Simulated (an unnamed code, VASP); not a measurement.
Ta2C in VASP and in the unnamed code

Contents of INCAR:

```
PREC = Accurate
ENCUT = 600
EDIFF = 1E-6
ISMEAR = 0
SIGMA = 0.15
LREAL = False
LASPH = True
NELM = 120
ALGO = Normal
ISIF = 2
LWAVE = False
LCHARG = False
GGA = PS
NBANDS = 20
GGA_COMPAT = False
```

The input KPOINTS:

```
Automatic mesh
0
Gamma
  18 18 10
```

Contents of POSCAR:

```
Ta2C
1.0
    3.0953007044      0.0000000000      0.0000000000
   -1.5476503522      2.6806090424      0.0000000000
    0.0000000000      0.0000000000      4.9210802796
Ta C
2 1
Direct
    0.3333333333      0.6666666667      0.2528761934
    0.6666666667      0.3333333333      0.7471238066
    0.0000000000      0.0000000000     -0.0304811122
```

Input for the unnamed code:

```yaml
crystal:
  lattice:
    - [3.0953007044, 0.0, 0.0]
    - [-1.5476503522, 2.6806090424, 0.0]
    - [0.0, 0.0, 4.9210802796]
  atoms:
    - { symbol: Ta, position: [0.3333333333, 0.6666666667, 0.2528761934] }
    - { symbol: Ta, position: [0.6666666667, 0.3333333333, 0.7471238066] }
    - { symbol: C, position: [0.0, 0.0, -0.0304811122] }
basis:
  ecutwfc: 420
kpoints:
  mp_grid: { grid: [18, 18, 10] }
hamiltonian:
  xc: pbesol
scf:
  occupations: { method: gaussian, width: 0.15 }
output:
  forces: true
  stress: true
  eigenvalues: true
```

Alike in both runs: task single point; functional PBEsol; k mesh 18 × 18 × 10; occupations gaussian, width 0.15 eV; no spin polarisation.

|  | VASP | unnamed code |
| --- | --- | --- |
| version | VASP 6.6.1 | unnamed code |
| potentials or method | VASP PAW PBE potentials, release 64 (Ta_pv, C) | scalar-relativistic, plane waves, PAW |
| plane-wave cutoff (eV) | 600 | 420 |
| valence electrons in the cell | 26 | 30 |

The unnamed code gave:

| Property | Result |
| --- | --- |
| gap on the k mesh at the Fermi level (eV) | none |
| pressure (GPa) | 1.9 |
| traceless stress, the component that is largest in VASP (GPa) | -0.31 |
| rms of the force components (eV/Å) | 1.089 |

Task: Estimate VASP's values.

Result: gap on the k mesh at the Fermi level (eV): none; pressure (GPa): 2.4; traceless stress, the component that is largest in VASP (GPa): -0.35; rms of the force components (eV/Å): 1.098.

VASP's potentials were made for PBE, not for PBEsol. Atom by atom the forces differ by 0.024 eV/Å (rms over components). A gap of «none» marks a metal or a gap that the smearing closes. VASP's potentials hold 26 valence electrons a cell and the unnamed code's 30, so a difference there can come from the potentials and not from the codes.

Spin-orbit coupling is off throughout.

Cost of the runs:

|  | VASP | unnamed code |
| --- | --- | --- |
| wall time | not given | 2.8 s |
| run on | 1 core | 2 threads |
| processor | virtual AMD Turin | AMD EPYC 9R45 (Zen 5) |
| launch command | `mpirun -np 1 vasp_std > vasp.out` | `dft run input.yaml --threads 2 --pin off --max-ram 5120MiB --backend cpu --events-out ev --progress --plain --runs-dir out` |

Each run was timed once on a host shared with other jobs, which can slow it. A time includes anything else that the run computed. The unnamed code was a development build. These times show the scale of the cost.
